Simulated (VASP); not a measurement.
**Lu2BiN2: single point with PBE**

Crystal: Lu2BiN2.

```xyz
5
Lattice="0.0000 4.1472 0.0000 4.1472 0.0000 0.0000 2.0736 2.0736 -5.6384" Properties=species:S:1:pos:R:3 pbc="T T T"
N     4.1472    2.0736   -2.8192
N     2.0736    4.1472   -2.8192
Lu    2.0736    2.0736   -2.0279
Lu    4.1472    4.1472   -3.6105
Bi    0.0000    0.0000    0.0000
```

```json
{
 "Program": "VASP 6.6.1",
 "Task": "single point",
 "Functional": "PBE",
 "Potentials or basis": "VASP PAW PBE potentials, release 64 (N, Lu, Bi_d)",
 "Cutoff": "520 eV",
 "k mesh": "5 × 5 × 5",
 "Occupations": "fermi-dirac, width 0.1 eV",
 "Spin": "no spin polarisation",
 "Dipole correction": "no",
 "Further INCAR settings": "ALGO = Normal; EDIFF = 1e-06; NBANDS = 46"
}
```

```
Pressure               : 0.6 GPa
Largest force          : 0.101 eV/Å
Band gap on the k mesh : zero (an odd number of electrons rules out a gap without spin polarisation)
```

Forces on the atoms (eV/Å):
```
N    0.000  0.000  0.000
N    0.000  0.000  0.000
Lu   0.000  0.000  0.101
Lu   0.000  0.000 -0.101
Bi   0.000  0.000  0.000
```

Stress tensor (GPa, compression positive):
```
0.74 0.00 0.00
0.00 0.74 0.00
0.00 0.00 0.18
```

Levels at points of the mesh, in eV from the Fermi level:
| k point | band 33 | band 34 | band 35 | band 36 | band 37 | band 38 | band 39 | band 40 | band 41 | band 42 |
| --- | --- | --- | --- | --- | --- | --- | --- | --- | --- | --- |
| (0.00, 0.00, 0.00) | -2.66 | -2.29 | -0.93 | -0.93 | 0.92 | 0.92 | 1.38 | 1.77 | 2.96 | 4.78 |

It took 2.3 min on 1 thread of Oxide Virtual Turin-like Processor (shared host), peak memory 0.23 GiB.

Caveat: spin-orbit coupling is left out, which moves the levels of the heavy elements.
